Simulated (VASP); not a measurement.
# BaTiO3 (P4/mmm) in VASP: a series of runs

The runs below take BaTiO3 through single point, with PBE.

Program: VASP 6.6.1. These are calculated values, not measurements. Logs are shortened: lines on timing, memory, paths and dates and some standing lists are left out, and cuts for length are marked.

## Step 1: The cell of the first run

It takes space group P4/mmm (No. 123, tetragonal). Conventional cell: a = 4.180 Å, b = 4.180 Å, c = 3.859 Å, α = 90.00°, β = 90.00°, γ = 90.00°. Within 3.7 Å of Ba (site symmetry 4/mmm) lie 12 O at 2.84 to 2.96 Å and 8 Ti at 3.53 Å. Ti (site symmetry 4/mmm) has 6 O at 1.93 to 2.09 Å within 2.6 Å. Within 2.6 Å of O (site symmetry 4/mmm) lie 2 Ti at 1.93 Å. Within 3.0 Å of O (site symmetry mmm) lie 2 Ti at 2.09 Å and 4 Ba at 2.84 Å and 8 O at 2.84 to 2.96 Å.

## Step 2: Single point, PBE (strain +0.040 along x and y, -0.040 along z)

File INCAR:

```
SYSTEM = BaTiO3
PREC = Accurate
ENCUT = 1340
EDIFF = 1E-6
ISMEAR = 0
SIGMA = 0.05
LREAL = .FALSE.
LASPH = .TRUE.
NELM = 120
ALGO = Normal
ISIF = 2
LWAVE = .FALSE.
LCHARG = .FALSE.
GGA = PE
NBANDS = 28
GGA_COMPAT = .FALSE.
```

File KPOINTS:

```
Automatic mesh
0
G
  8 8 8
  0 0 0
```

File POSCAR:

```
BaTiO3
1.0
    4.1800011360      0.0000000000      0.0000000000
    0.0000000000      4.1800011360      0.0000000000
    0.0000000000      0.0000000000      3.8585100676
Ba Ti O
1 1 3
Direct
    0.0000000000      0.0000000000      0.0000000000
    0.5000000000      0.5000000000      0.5000000000
    0.5000000000      0.5000000000      0.0000000000
    0.5000000000      0.0000000000      0.5000000000
    0.0000000000      0.5000000000      0.5000000000
```

Potentials or basis: VASP PAW PBE potentials, release 64 (Ba_sv, Ti_sv, O_h).

Run with:

```sh
> cat potpaw_PBE.64/Ba_sv/POTCAR potpaw_PBE.64/Ti_sv/POTCAR potpaw_PBE.64/O_h/POTCAR > POTCAR
> mpirun -np 1 vasp_std > vasp.out
```

OUTCAR:

```text
SYSTEM = BaTiO3
   PREC = Accurate
   ENCUT = 1340
   EDIFF = 1E-6
   ISMEAR = 0
   LREAL = .FALSE.
   LASPH = .TRUE.
   NELM = 120
   ISIF = 2
   GGA = PE

 ion  position               nearest neighbor table
   1  0.000  0.000  0.000-   4 2.84   5 2.84   4 2.84   5 2.84   5 2.84   5 2.84   4 2.84   4 2.84
                             3 2.96   3 2.96   3 2.96   3 2.96   2 3.53   2 3.53   2 3.53   2 3.53
   2  0.500  0.500  0.500-   3 1.93   3 1.93   5 2.09   4 2.09   4 2.09   5 2.09   1 3.53   1 3.53
                             1 3.53   1 3.53   1 3.53   1 3.53   1 3.53   1 3.53
   3  0.500  0.500  0.000-   2 1.93   2 1.93   1 2.96   1 2.96   1 2.96   1 2.96
   4  0.500  0.000  0.500-   2 2.09   2 2.09   1 2.84   1 2.84   1 2.84   1 2.84
   5  0.000  0.500  0.500-   2 2.09   2 2.09   1 2.84   1 2.84   1 2.84   1 2.84

  LATTYP: Found a simple tetragonal cell.
 ALAT       =     4.1800011360
 C/A-ratio  =     0.9230882821

  Lattice vectors:

 A1 = (   4.1800011360,   0.0000000000,   0.0000000000)
 A2 = (   0.0000000000,   4.1800011360,   0.0000000000)
 A3 = (   0.0000000000,   0.0000000000,   3.8585100676)

Analysis of symmetry for initial positions (statically):
=====================================================================
 Subroutine PRICEL returns:
 Original cell was already a primitive cell.

 Routine SETGRP: Setting up the symmetry group for a
 simple tetragonal supercell.

 Subroutine GETGRP returns: Found 16 space group operations
 (whereof 16 operations were pure point group operations)
 out of a pool of 16 trial point group operations.

The static configuration has the point symmetry D_4h.

Analysis of symmetry for dynamics (positions and initial velocities):
=====================================================================
 Subroutine PRICEL returns:
 Original cell was already a primitive cell.

 Routine SETGRP: Setting up the symmetry group for a
 simple tetragonal supercell.

 Subroutine GETGRP returns: Found 16 space group operations
 (whereof 16 operations were pure point group operations)
 out of a pool of 16 trial point group operations.

The dynamic configuration has the point symmetry D_4h.

 Subroutine INISYM returns: Found 16 space group operations
 (whereof 16 operations are pure point group operations),
 and found     1 'primitive' translations

----------------------------------------------------------------------------------------

                                     Primitive cell

  volume of cell :      67.4175

  direct lattice vectors                    reciprocal lattice vectors
     4.180001136  0.000000000  0.000000000     0.239234385  0.000000000  0.000000000
     0.000000000  4.180001136  0.000000000     0.000000000  0.239234385  0.000000000
     0.000000000  0.000000000  3.858510068     0.000000000  0.000000000  0.259167394

  length of vectors
     4.180001136  4.180001136  3.858510068     0.239234385  0.239234385  0.259167394

  position of ions in fractional coordinates (direct lattice)
     0.000000000  0.000000000  0.000000000
     0.500000000  0.500000000  0.500000000
     0.500000000  0.500000000  0.000000000
     0.500000000  0.000000000  0.500000000
     0.000000000  0.500000000  0.500000000

  ion indices of the primitive-cell ions
   primitive index   ion index
                 1           1
                 2           2
                 3           3
                 4           4
                 5           5

----------------------------------------------------------------------------------------

 KPOINTS: Automatic mesh

Automatic generation of k-mesh.
 Grid dimensions read from file:
 generate k-points for:    8    8    8

 Generating k-lattice:

  Cartesian coordinates                     Fractional coordinates (reciprocal lattice)
     0.029904298  0.000000000  0.000000000     0.125000000  0.000000000  0.000000000
     0.000000000  0.029904298  0.000000000     0.000000000  0.125000000  0.000000000
     0.000000000  0.000000000  0.032395924     0.000000000  0.000000000  0.125000000

  Length of vectors
     0.029904298  0.029904298  0.032395924

  Shift w.r.t. Gamma in fractional coordinates (k-lattice)
     0.000000000  0.000000000  0.000000000

 Subroutine IBZKPT returns following result:
 ===========================================

 Found     75 irreducible k-points:

 Following reciprocal coordinates:
            Coordinates               Weight
  0.000000  0.000000  0.000000      1.000000
  0.125000  0.000000  0.000000      4.000000
  0.250000  0.000000  0.000000      4.000000
  0.375000  0.000000  0.000000      4.000000
  0.500000  0.000000  0.000000      2.000000
  0.125000  0.125000  0.000000      4.000000
[... 16 lines left out ...]
  0.375000  0.125000  0.125000     16.000000
  0.500000  0.125000  0.125000      8.000000
 [... further k-points ...]
   k-points           NKPTS =     75   k-points in BZ     NKDIM =     75   number of bands    NBANDS=     28
   number of dos      NEDOS =    301   number of ions     NIONS =      5
   total plane-waves  NPLWV = 120000
   dimension x,y,z NGX =    50 NGY =   50 NGZ =   48
   dimension x,y,z NGXF=   100 NGYF=  100 NGZF=   96
   ions per type =               1   1   3
   NGX,Y,Z   is equivalent  to a cutoff of  19.89, 19.89, 20.68 a.u.
   NGXF,Y,Z  is equivalent  to a cutoff of  39.77, 39.77, 41.36 a.u.
 SYSTEM =  BaTiO3
   PREC   = accura    normal or accurate (medium, high low for compatibility)
   ISTART =      0    job   : 0-new  1-cont  2-samecut
   ICHARG =      2    charge: 1-file 2-atom 10-const
   ISPIN  =      1    spin polarized calculation?
   LNONCOLLINEAR =      F non collinear calculations
   LSORBIT =      F    spin-orbit coupling
   LASPH  =      T    aspherical Exc in radial PAW
   ENCUT  = 1340.0 eV  98.49 Ry    9.92 a.u.  12.48 12.48 11.52*2*pi/ulx,y,z
   NELM   =    120;   NELMIN=  2; NELMDL= -5     # of ELM steps
   EDIFF  = 0.1E-05   stopping-criterion for ELM
   LREAL  =      F    real-space projection
   EDIFFG = 0.1E-04   stopping-criterion for IOM
   NSW    =      0    number of steps for IOM
   IBRION =     -1    ionic relax: 0-MD 1-quasi-New 2-CG
   NFREE  =      0    steps in history (QN), initial steepest desc. (CG)
   ISIF   =      2    stress and relaxation
   ISYM   =      2    0-nonsym 1-usesym 2-fastsym
   POTIM  = 0.5000    time-step for ionic-motion
   TEBEG  =    0.0;   TEEND  =   0.0 temperature during run
   PSTRESS=    0.0 pullay stress
   NELECT =      40.0000    total number of electrons
   NUPDOWN=      -1.0000    fix difference up-down
   EMIN   =  10.00;   EMAX   =-10.00  energy-range for DOS
   EFERMI =   0.00;   METHOD = LEGACY
   ISMEAR =     0;   SIGMA  =   0.05  broadening in eV -4-tet -1-fermi 0-gaus
   EFERMI_NEDOS =   21; number of points for ismear=-14 and -15
   IALGO  =     38    algorithm
   IMIX   =      4    mixing-type and parameters
     AMIX     =   0.40;   BMIX     =  1.00
     AMIX_MAG =   1.60;   BMIX_MAG =  1.00
  volume/ion in A,a.u.               =      13.48        90.99
  Fermi-wavevector in a.u.,A,eV,Ry     =   1.375638  2.599578 25.747374  1.892379
  Thomas-Fermi vector in A             =   2.500955
   LORBIT       =      0    0 simple, 1 ext, 2 COOP (PROOUT), +10 PAW based schemes
   GGA     = PE    functional components
   LHFCALC =     F    Hartree Fock is set to
   AEXX    =    0.0000 exact exchange contribution
   IVDW    =     0    specifies the selected vdW correction
   LEPSILON=     F    determine dielectric tensor
   LRPA    =     F    only Hartree local field effects (RPA)
 non-spin polarized calculation
 Gauss-broadening in eV      SIGMA  =   0.05
  energy-cutoff  :     1340.00
  volume of cell :       67.42
 maximum number of plane-waves:      7547
 NGX is ok and might be reduce to    50

 number of electron      39.9999999 magnetization

 Free energy of the ion-electron system (eV)
  ---------------------------------------------------
  ext. energy  EPLUGINS =         0.00000000
  ---------------------------------------------------
  free energy    TOTEN  =       -39.83770905 eV

  energy without entropy =      -39.83770905  energy(sigma->0) =      -39.83770905

 E-fermi :   4.1167     XC(G=0): -10.9978

 val. band max:        3.8604454321   @ k =   0.5000   0.5000   0.5000
 cond. band min:       5.3605727471   @ k =   0.0000   0.0000   0.0000
 fundamental gap:      1.5001273150
 Fermi energy:         4.1167221757

 k-point     1 :       0.0000    0.0000    0.0000
  band No.  band energies     occupation
      1     -53.0260      2.00000
      2     -29.2394      2.00000
      3     -29.2104      2.00000
      4     -29.2104      2.00000
      5     -21.1482      2.00000
      6     -13.1882      2.00000
[... 20 lines left out ...]
     27       9.2069      0.00000
     28      10.7239      0.00000

 k-point     2 :       0.1250    0.0000    0.0000
  band No.  band energies     occupation
      1     -53.0259      2.00000
      2     -29.2392      2.00000
      3     -29.2146      2.00000
      4     -29.2103      2.00000
      5     -21.1374      2.00000
      6     -13.2044      2.00000
[... 20 lines left out ...]
     27       9.4587      0.00000
     28      11.0461      0.00000

 k-point     3 :       0.2500    0.0000    0.0000
  band No.  band energies     occupation
      1     -53.0258      2.00000
      2     -29.2389      2.00000
      3     -29.2247      2.00000
      4     -29.2099      2.00000
      5     -21.1110      2.00000
      6     -13.2541      2.00000
[... 20 lines left out ...]
     27      10.0831      0.00000
     28      12.0663      0.00000

 k-point     4 :       0.3750    0.0000    0.0000
  band No.  band energies     occupation
      1     -53.0256      2.00000
      2     -29.2385      2.00000
      3     -29.2348      2.00000
      4     -29.2095      2.00000
      5     -21.0842      2.00000
      6     -13.3165      2.00000
[... 578 lines left out ...]
     27      10.5300      0.00000
     28      11.7391      0.00000

 k-point    23 :       0.3750    0.1250    0.1250
  band No.  band energies     occupation
      1     -53.0253      2.00000
      2     -29.2499      2.00000
      3     -29.2339      2.00000
      4     -29.2131      2.00000
      5     -21.0613      2.00000
      6     -13.1836      2.00000
[... 20 lines left out ...]
     27      11.1792      0.00000
     28      12.1665      0.00000

 k-point    24 :       0.5000    0.1250    0.1250
  band No.  band energies     occupation
      1     -53.0252      2.00000
      2     -29.2497      2.00000
      3     -29.2381      2.00000
      4     -29.2130      2.00000
      5     -21.0512      2.00000
      6     -13.2031      2.00000
[... 20 lines left out ...]
     27      11.4591      0.00000
     28      12.2779      0.00000

 [... further k-points ...]

------------------------ aborting loop because EDIFF is reached ----------------------------------------

  FORCE on cell =-STRESS in cart. coord.  units (eV):
  Direction    XX          YY          ZZ          XY          YZ          ZX
  --------------------------------------------------------------------------------------
  -------------------------------------------------------------------------------------
  Total       -3.2396911     -3.2396911      2.7614249      0.0000000      0.0000000      0.0000000
  in kB      -76.9913158    -76.9913158     65.6253119      0.0000000      0.0000000      0.0000000
  external PRESSURE =     -29.4524399 kB  Pullay stress =       0.0000000 kB

 VOLUME and BASIS-vectors are now :
 -----------------------------------------------------------------------------
  energy-cutoff  :     1340.00
  volume of cell :       67.42
      direct lattice vectors                 reciprocal lattice vectors
     4.180001136  0.000000000  0.000000000     0.239234385  0.000000000  0.000000000
     0.000000000  4.180001136  0.000000000     0.000000000  0.239234385  0.000000000
     0.000000000  0.000000000  3.858510068     0.000000000  0.000000000  0.259167394

 POSITION                                       TOTAL-FORCE (eV/Angst)
 -----------------------------------------------------------------------------------
      0.00000      0.00000      0.00000         0.000000      0.000000      0.000000
      2.09000      2.09000      1.92926         0.000000      0.000000      0.000000
      2.09000      2.09000      0.00000         0.000000      0.000000      0.000000
      2.09000      0.00000      1.92926         0.000000      0.000000      0.000000
      0.00000      2.09000      1.92926         0.000000      0.000000      0.000000
 -----------------------------------------------------------------------------------
    total drift:                                0.000000     -0.000000      0.000000

  FREE ENERGIE OF THE ION-ELECTRON SYSTEM (eV)
  ---------------------------------------------------
  free  energy   TOTEN  =       -39.8377090464 eV

  energy  without entropy=      -39.8377090464  energy(sigma->0) =      -39.83770905
```

Run time: 6.1 min. Hardware: 1 thread of Intel Xeon 6975P-C (Granite Rapids), shared host; peak memory 0.74 GiB.

What came out:

* Free energy: -39.8377 eV
* Pressure: -2.9 GPa
* Band gap on the k mesh: 1.50 eV (least direct gap 1.69 eV)

Caveat: the cell differs from its parent crystal (strain +0.040 along x and y, -0.040 along z); the stress differs along the axes, from -8 to 7 GPa; spin-orbit coupling is left out, which moves the levels of the heavy elements. A k mesh can miss the band edges.

(Continued in part 2 of 2.)
